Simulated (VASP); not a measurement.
# LiF (Fm-3m) in VASP: further runs, part 2 of 2

VASP 6.6.1. Earlier steps stand in the parts before.

### Step 3. Single point, PBE+D3(BJ)

This run uses another cell than the first one, of 8.17 Å³/atom.

Contents of INCAR:

```
SYSTEM = LiF
PREC = Accurate
ENCUT = 750
EDIFF = 1E-6
ISMEAR = 0
SIGMA = 0.1
LREAL = .False.
LASPH = .True.
NELM = 120
ALGO = Normal
ISIF = 2
LWAVE = .False.
LCHARG = .True.
GGA = PE
IVDW = 12
LELF = .True.
LVHAR = .True.
NBANDS = 12
GGA_COMPAT = .False.
```

Contents of KPOINTS:

```
Automatic mesh
0
Gamma
  8 8 8
  0 0 0
```

Contents of POSCAR:

```
LiF
1.0
    0.0000000000      2.0140000000      2.0140000000
    2.0140000000      0.0000000000      2.0140000000
    2.0140000000      2.0140000000      0.0000000000
Li F
1 1
Direct
    0.0000000000      0.0000000000      0.0000000000
    0.5000000000      0.5000000000      0.5000000000
```

Potentials or basis: VASP PAW PBE potentials, release 64 (Li_sv, F).

Launch:

```
$ cat potpaw_PBE.64/Li_sv/POTCAR potpaw_PBE.64/F/POTCAR > POTCAR
$ mpirun -np 1 vasp_std > vasp.out
```

OUTCAR:

```text
SYSTEM = LiF
   PREC = Accurate
   ENCUT = 750
   EDIFF = 1E-6
   ISMEAR = 0
   LREAL = .False.
   LASPH = .True.
   NELM = 120
   ISIF = 2
   GGA = PE
   IVDW = 12
 IVDW          = 12

 ion  position               nearest neighbor table
   1  0.000  0.000  0.000-   2 2.01   2 2.01   2 2.01   2 2.01   2 2.01   2 2.01
   2  0.500  0.500  0.500-   1 2.01   1 2.01   1 2.01   1 2.01   1 2.01   1 2.01

  LATTYP: Found a face centered cubic cell.
 ALAT       =     4.0280000000

  Lattice vectors:

 A1 = (   0.0000000000,   2.0140000000,   2.0140000000)
 A2 = (   2.0140000000,   0.0000000000,   2.0140000000)
 A3 = (   2.0140000000,   2.0140000000,   0.0000000000)

Analysis of symmetry for initial positions (statically):
=====================================================================
 Subroutine PRICEL returns:
 Original cell was already a primitive cell.

 Routine SETGRP: Setting up the symmetry group for a
 face centered cubic supercell.

 Subroutine GETGRP returns: Found 48 space group operations
 (whereof 48 operations were pure point group operations)
 out of a pool of 48 trial point group operations.

The static configuration has the point symmetry O_h .

Analysis of symmetry for dynamics (positions and initial velocities):
=====================================================================
 Subroutine PRICEL returns:
 Original cell was already a primitive cell.

 Routine SETGRP: Setting up the symmetry group for a
 face centered cubic supercell.

 Subroutine GETGRP returns: Found 48 space group operations
 (whereof 48 operations were pure point group operations)
 out of a pool of 48 trial point group operations.

The dynamic configuration has the point symmetry O_h .

 Subroutine INISYM returns: Found 48 space group operations
 (whereof 48 operations are pure point group operations),
 and found     1 'primitive' translations

----------------------------------------------------------------------------------------

                                     Primitive cell

  volume of cell :      16.3384

  direct lattice vectors                    reciprocal lattice vectors
     0.000000000  2.014000000  2.014000000    -0.248262165  0.248262165  0.248262165
     2.014000000  0.000000000  2.014000000     0.248262165 -0.248262165  0.248262165
     2.014000000  2.014000000  0.000000000     0.248262165  0.248262165 -0.248262165

  length of vectors
     2.848226115  2.848226115  2.848226115     0.430002683  0.430002683  0.430002683

  position of ions in fractional coordinates (direct lattice)
     0.000000000  0.000000000  0.000000000
     0.500000000  0.500000000  0.500000000

  ion indices of the primitive-cell ions
   primitive index   ion index
                 1           1
                 2           2

----------------------------------------------------------------------------------------

 KPOINTS: Automatic mesh

Automatic generation of k-mesh.
 Grid dimensions read from file:
 generate k-points for:    8    8    8

 Generating k-lattice:

  Cartesian coordinates                     Fractional coordinates (reciprocal lattice)
    -0.031032771  0.031032771  0.031032771     0.125000000  0.000000000  0.000000000
     0.031032771 -0.031032771  0.031032771     0.000000000  0.125000000  0.000000000
     0.031032771  0.031032771 -0.031032771     0.000000000  0.000000000  0.125000000

[... 40 lines left out ...]
   total plane-waves  NPLWV =  21952
   dimension x,y,z NGX =    28 NGY =   28 NGZ =   28
   dimension x,y,z NGXF=    56 NGYF=   56 NGZF=   56
   ions per type =               1   1
   NGX,Y,Z   is equivalent  to a cutoff of  16.34, 16.34, 16.34 a.u.
   NGXF,Y,Z  is equivalent  to a cutoff of  32.69, 32.69, 32.69 a.u.
 SYSTEM =  LiF
   PREC   = accura    normal or accurate (medium, high low for compatibility)
   ISTART =      0    job   : 0-new  1-cont  2-samecut
   ICHARG =      2    charge: 1-file 2-atom 10-const
   ISPIN  =      1    spin polarized calculation?
   LNONCOLLINEAR =      F non collinear calculations
   LSORBIT =      F    spin-orbit coupling
   LASPH  =      T    aspherical Exc in radial PAW
   ENCUT  =  750.0 eV  55.12 Ry    7.42 a.u.   6.36  6.36  6.36*2*pi/ulx,y,z
   NELM   =    120;   NELMIN=  2; NELMDL= -5     # of ELM steps
   EDIFF  = 0.1E-05   stopping-criterion for ELM
   LREAL  =      F    real-space projection
   EDIFFG = 0.1E-04   stopping-criterion for IOM
   NSW    =      0    number of steps for IOM
   IBRION =     -1    ionic relax: 0-MD 1-quasi-New 2-CG
   NFREE  =      0    steps in history (QN), initial steepest desc. (CG)
   ISIF   =      2    stress and relaxation
   ISYM   =      2    0-nonsym 1-usesym 2-fastsym
   POTIM  = 0.5000    time-step for ionic-motion
   TEBEG  =    0.0;   TEEND  =   0.0 temperature during run
   PSTRESS=    0.0 pullay stress
   NELECT =      10.0000    total number of electrons
   NUPDOWN=      -1.0000    fix difference up-down
   EMIN   =  10.00;   EMAX   =-10.00  energy-range for DOS
   EFERMI =   0.00;   METHOD = LEGACY
   ISMEAR =     0;   SIGMA  =   0.10  broadening in eV -4-tet -1-fermi 0-gaus
   EFERMI_NEDOS =   21; number of points for ismear=-14 and -15
   IALGO  =     38    algorithm
   IMIX   =      4    mixing-type and parameters
     AMIX     =   0.40;   BMIX     =  1.00
     AMIX_MAG =   1.60;   BMIX_MAG =  1.00
  volume/ion in A,a.u.               =       8.17        55.13
  Fermi-wavevector in a.u.,A,eV,Ry     =   1.389970  2.626662 26.286674  1.932016
  Thomas-Fermi vector in A             =   2.513950
   LORBIT       =      0    0 simple, 1 ext, 2 COOP (PROOUT), +10 PAW based schemes
   GGA     = PE    functional components
   LHFCALC =     F    Hartree Fock is set to
   AEXX    =    0.0000 exact exchange contribution
   IVDW    =    12    specifies the selected vdW correction
   LEPSILON=     F    determine dielectric tensor
   LRPA    =     F    only Hartree local field effects (RPA)
 non-spin polarized calculation
 Gauss-broadening in eV      SIGMA  =   0.10
  energy-cutoff  :      750.00
  volume of cell :       16.34
 maximum number of plane-waves:       778
 NGX is ok and might be reduce to    28

 number of electron      10.0000002 magnetization

 Free energy of the ion-electron system (eV)
  ---------------------------------------------------
  ext. energy  EPLUGINS =         0.00000000
  ---------------------------------------------------
  free energy    TOTEN  =        -9.64261880 eV

  energy without entropy =       -9.64261880  energy(sigma->0) =       -9.64261880

 E-fermi :  -0.5909     XC(G=0):  -9.9845

 val. band max:       -1.0289453818   @ k =   0.0000   0.0000   0.0000
 cond. band min:       8.0487824492   @ k =   0.0000   0.0000   0.0000
 fundamental gap:      9.0777278309
 Fermi energy:        -0.5909302972

 k-point     1 :       0.0000    0.0000    0.0000
  band No.  band energies     occupation
      1     -41.9346      2.00000
      2     -21.0008      2.00000
      3      -1.0289      2.00000
      4      -1.0289      2.00000
      5      -1.0289      2.00000
      6       8.0488      0.00000
      7      22.9434      0.00000
      8      22.9434      0.00000
      9      22.9434      0.00000
     10      23.3014      0.00000
     11      23.3014      0.00000
     12      23.3014      0.00000
[... 331 lines left out ...]
 k-point    24 :      -0.3750    0.2500    0.1250
  band No.  band energies     occupation
      1     -41.8683      2.00000
      2     -20.4482      2.00000
      3      -3.3580      2.00000
      4      -2.2550      2.00000
      5      -1.5098      2.00000
      6      11.4888      0.00000
      7      14.7109      0.00000
      8      17.9337      0.00000
      9      18.1232      0.00000
     10      26.5849      0.00000
     11      27.6861      0.00000
     12      33.2100      0.00000

 [... further k-points ...]

------------------------ aborting loop because EDIFF is reached ----------------------------------------

 Edisp (eV)   -0.35676

 E8    (eV) :    -0.1309

  FORCE on cell =-STRESS in cart. coord.  units (eV):
  Direction    XX          YY          ZZ          XY          YZ          ZX
  --------------------------------------------------------------------------------------
  -------------------------------------------------------------------------------------
  Total      -0.22649    -0.22649    -0.22649     0.00000     0.00000     0.00000
  in kB     -22.21062   -22.21062   -22.21062     0.00000     0.00000     0.00000
  external pressure =      -22.21 kB  Pullay stress =        0.00 kB

 VOLUME and BASIS-vectors are now :
 -----------------------------------------------------------------------------
  energy-cutoff  :      750.00
  volume of cell :       16.34
      direct lattice vectors                 reciprocal lattice vectors
     0.000000000  2.014000000  2.014000000    -0.248262165  0.248262165  0.248262165
     2.014000000  0.000000000  2.014000000     0.248262165 -0.248262165  0.248262165
     2.014000000  2.014000000  0.000000000     0.248262165  0.248262165 -0.248262165

 POSITION                                       TOTAL-FORCE (eV/Angst)
 -----------------------------------------------------------------------------------
      0.00000      0.00000      0.00000         0.000000     -0.000000      0.000000
      2.01400      2.01400      2.01400        -0.000000      0.000000     -0.000000
 -----------------------------------------------------------------------------------
    total drift:                                0.000000      0.000000      0.000000

  FREE ENERGIE OF THE ION-ELECTRON SYSTEM (eV)
  ---------------------------------------------------
  free  energy   TOTEN  =        -9.9993837108 eV

  energy  without entropy=       -9.9993837108  energy(sigma->0) =       -9.99938371
```

stdout:

```text
POSCAR found type information on POSCAR LiF
 POSCAR found :  2 types and       2 ions
 scaLAPACK will be used
 LDA part: xc-table for (Slater+PW92), standard interpolation
 POSCAR, INCAR and KPOINTS ok, starting setup
 FFT: planning ... GRIDC
 FFT: planning ... GRID_SOFT
 FFT: planning ... GRID
 WAVECAR not read
 entering main loop
```

It took 14 s on 1 thread of Intel Xeon 8481C, shared host; peak memory 0.16 GiB.

What came out:

* Free energy: -9.9994 eV
* Pressure: -2.2 GPa
* Band gap on the k mesh: 9.08 eV
* Dispersion energy per atom: -0.178 eV

Levels at points of the mesh, in eV from the valence-band top:
```tsv
k point	band 3	band 4	band 5	band 6	band 7	band 8
(0.00, 0.00, 0.00)	0.00	0.00	0.00	9.08	23.97	23.97
(0.50, 0.00, 0.00)	-2.52	-0.23	-0.23	10.78	16.73	18.90
(0.50, 0.50, 0.00)	-3.00	-1.00	-1.00	14.81	16.48	17.43
```

A k mesh can miss the band edges. A hybrid or GW would open this gap; PBE tends to underestimate it.

### Step 4. Single point, PBE+D3(BJ) (8.48 Å³/atom)

This run uses another cell than the first one, of 8.48 Å³/atom.

Contents of INCAR:

```
SYSTEM = LiF
ALGO     = Normal         ! electronic algorithm
EDIFF    = 1E-6           ! SCF threshold, eV
ENCUT    = 750            ! plane-wave cutoff, eV
GGA      = PE             ! functional
GGA_COMPAT= .False.      
ISIF     = 2              ! what is computed and relaxed
ISMEAR   = 0              ! smearing method
IVDW     = 12             ! dispersion correction
LASPH    = .True.         ! aspherical terms in the spheres
LCHARG   = .False.        ! write CHGCAR
LREAL    = .False.        ! projectors in reciprocal space
LWAVE    = .False.        ! write WAVECAR
NBANDS   = 12             ! bands
NELM     = 120            ! most SCF steps
PREC     = Accurate       ! precision mode
SIGMA    = 0.02           ! smearing width, eV
```

Contents of KPOINTS:

```
k-points
0
Gamma
  10 10 10
  0 0 0
```

Contents of POSCAR:

```
LiF
1.0
    0.0000000000      2.0394320414      2.0394320414
    2.0394320414      0.0000000000      2.0394320414
    2.0394320414      2.0394320414      0.0000000000
Li F
1 1
Direct
    0.0000000000      0.0000000000      0.0000000000
    0.5000000000      0.5000000000      0.5000000000
```

Launch:

```
$ cat potpaw_PBE.64/Li_sv/POTCAR potpaw_PBE.64/F/POTCAR > POTCAR
$ mpirun -np 1 vasp_std > vasp.out
```

Run time: 22 s. Hardware: 1 thread of Intel Xeon 8481C, shared host; peak memory 0.16 GiB.

It converged, with:

* Free energy: -9.9879 eV
* Pressure: -4.6 GPa
* Band gap on the k mesh: 8.75 eV
* Dispersion energy per atom: -0.172 eV

Levels at points of the mesh, in eV from the valence-band top:
| k point | band 2 | band 3 | band 4 | band 5 | band 6 | band 7 | band 8 | band 9 |
| --- | --- | --- | --- | --- | --- | --- | --- | --- |
| (0.00, 0.00, 0.00) | -19.87 | 0.00 | 0.00 | 0.00 | 8.75 | 23.48 | 23.48 | 23.48 |
| (0.50, 0.00, 0.00) | -19.46 | -2.41 | -0.22 | -0.22 | 10.58 | 16.29 | 18.60 | 18.60 |
| (0.50, 0.50, 0.00) | -19.23 | -2.85 | -0.94 | -0.94 | 14.46 | 16.30 | 16.98 | 19.80 |

Caveat: the cell stands under tension. As with any semilocal functional, this PBE gap is likely too small.

### Step 5. Summary

```csv
cell,k mesh,smearing,gap on the mesh (eV),pressure (GPa)
"a = 2.741 Å, angles 60.0°, 2 atoms",10 × 10 × 10,gaussian 0.02 eV,10.18,7.8
"a = 2.848 Å, angles 60.0°, 2 atoms",8 × 8 × 8,gaussian 0.1 eV,9.08,-2.2
"a = 2.884 Å, angles 60.0°, 2 atoms",10 × 10 × 10,gaussian 0.02 eV,8.75,-4.6
```

Alike in all rows: task single point; level PBE+D3(BJ); potentials or basis VASP PAW PBE potentials, release 64 (Li_sv, F); no spin polarisation; cutoff (eV) 750.

Caveats: the cell stands under pressure (at least some runs); the cell stands under tension (at least some runs).

Total energies depend on the potentials used, so only differences within one code and one set of settings carry meaning.
